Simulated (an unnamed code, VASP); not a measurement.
# Two plane-wave programs on Al4N5

```
CELL_PARAMETERS angstrom
3.12977 0.00000 0.00000
-1.56488 2.71046 0.00000
0.00000 0.00000 25.06215
ATOMIC_POSITIONS crystal
N 0.33333 0.66667 0.15960
N 0.66667 0.33333 0.25970
N 0.33333 0.66667 0.36206
N 0.66667 0.33333 0.46105
N 0.50000 0.66667 0.57984
Al 0.66667 0.33333 0.18332
Al 0.33333 0.66667 0.28341
Al 0.66667 0.33333 0.38142
Al 0.33333 0.66667 0.48129
```

Alike in both runs: task single point; functional PBE; k mesh 9 × 9 × 1; occupations gaussian, width 0.05 eV; collinear spin.

|  | VASP | unnamed code |
| --- | --- | --- |
| version | VASP 6.6.1 | unnamed code |
| potentials or method | VASP PAW PBE potentials, release 64 (N, Al) | scalar-relativistic, plane waves, PAW |
| plane-wave cutoff (eV) | 520 | 420 |
| valence electrons in the cell | 37 | 37 |

```csv
,VASP,unnamed code,unnamed code less VASP
gap on the k mesh at the Fermi level (eV),none,none,-
rms of the force components (eV/Å),0.830,0.910,+0.0801
net moment per atom (μB),0.26,0.33,+0.069
size of the moment on the site where the two differ most (μB),1.59,2.07,+0.489
```

Site moments also hang on the region over which each program counts them. A gap of «none» marks a metal or a gap that the smearing closes. The unnamed code's warnings: vacuum below fermi.

Time and hardware:

|  | VASP | unnamed code |
| --- | --- | --- |
| wall time | not given | 101 s |
| run on | 1 core | 1 thread |
| processor | AMD EPYC 9R45 (Zen 5) | Intel Xeon 6975P-C (Granite Rapids) |
| launch command | `mpirun -np 1 vasp_std > vasp.out` | `dft run input.yaml --threads 1 --pin off --max-ram 3072MiB --backend cpu --events-out ev --progress --plain --runs-dir out` |

Each run was timed once on a host shared with other jobs, which can slow it. A time includes anything else that the run computed. The unnamed code was a development build.
